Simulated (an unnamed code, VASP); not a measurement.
## SnO in VASP and in the unnamed code

Contents of INCAR:

```
  PREC = Accurate
  ENCUT = 520
  EDIFF = 1E-6
  ISMEAR = 0
  SIGMA = 0.15
  LREAL = F
  LASPH = T
  NELM = 80
  ALGO = Normal
  ISIF = 2
  LWAVE = F
  LCHARG = F
  NBANDS = 28
```

File KPOINTS:

```
regular mesh
0
Gamma
  10 10 8
```

The input POSCAR:

```
SnO
1.0
    3.6790000000      0.0000000000      0.0000000000
    0.0000000000      3.6790000000      0.0000000000
    0.0000000000      0.0000000000      5.0277000000
Sn O
2 2
Direct
    0.0000000000      0.5000000000      0.2457459271
    0.5000000000      0.0000000000      0.7542540729
    0.0000000000      0.0000000000      0.0000000000
    0.5000000000      0.5000000000      0.0000000000
```

Input for the unnamed code:

```yaml
crystal:
  lattice:
    - [3.679, 0.0, 0.0]
    - [0.0, 3.679, 0.0]
    - [0.0, 0.0, 5.0277]
  atoms:
    - { symbol: Sn, position: [0.0, 0.5, 0.2457459271] }
    - { symbol: Sn, position: [0.5, 0.0, 0.7542540729] }
    - { symbol: O, position: [0.0, 0.0, 0.0] }
    - { symbol: O, position: [0.5, 0.5, 0.0] }
basis:
  ecutwfc: 520.0
kpoints:
  mp_grid: { grid: [10, 10, 8] }
hamiltonian:
  xc: lda
scf:
  occupations: { method: gaussian, width: 0.15 }
output:
  forces: true
  stress: true
  eigenvalues: true
  write_density: true
  write_potential: true
  elf: true
  volumetric_format: npy
```

Alike in both runs: task single point; functional LDA; k mesh 10 × 10 × 8; occupations gaussian, width 0.15 eV; no spin polarisation.

```csv
,VASP,unnamed code
version,VASP 6.6.1,unnamed code
potentials or method,"VASP PAW LDA potentials, release 64 (Sn_d, O)","scalar-relativistic, plane waves, PAW"
plane-wave cutoff (eV),520,520
valence electrons in the cell,40,40
```

|  | VASP | unnamed code | unnamed code less VASP |
| --- | --- | --- | --- |
| gap on the k mesh at the Fermi level (eV) | none | none | - |
| pressure (GPa) | -1.4 | -1.8 | -0.38 |
| traceless stress, the component that is largest in VASP (GPa) | -5.79 | -5.83 | -0.049 |
| rms of the force components (eV/Å) | 0.380 | 0.429 | +0.0488 |

LDA's correlation is that of Perdew and Zunger in VASP and of Perdew and Wang (1992) in the unnamed code. Atom by atom the forces differ by 0.049 eV/Å (rms over components). A gap of «none» marks a metal or a gap that the smearing closes.

Cost of the runs:

- unnamed code: 7.3 s of wall time on 1 thread of an Intel Xeon 6975P-C (Granite Rapids), started by `dft run input.yaml --threads 1 --pin off --max-ram 2048MiB --backend cpu --events-out ev --progress --plain --runs-dir out`.

Each run was timed once on a host shared with other jobs, which can slow it. A run may also have computed things that aren't shown. The unnamed code was a development build.
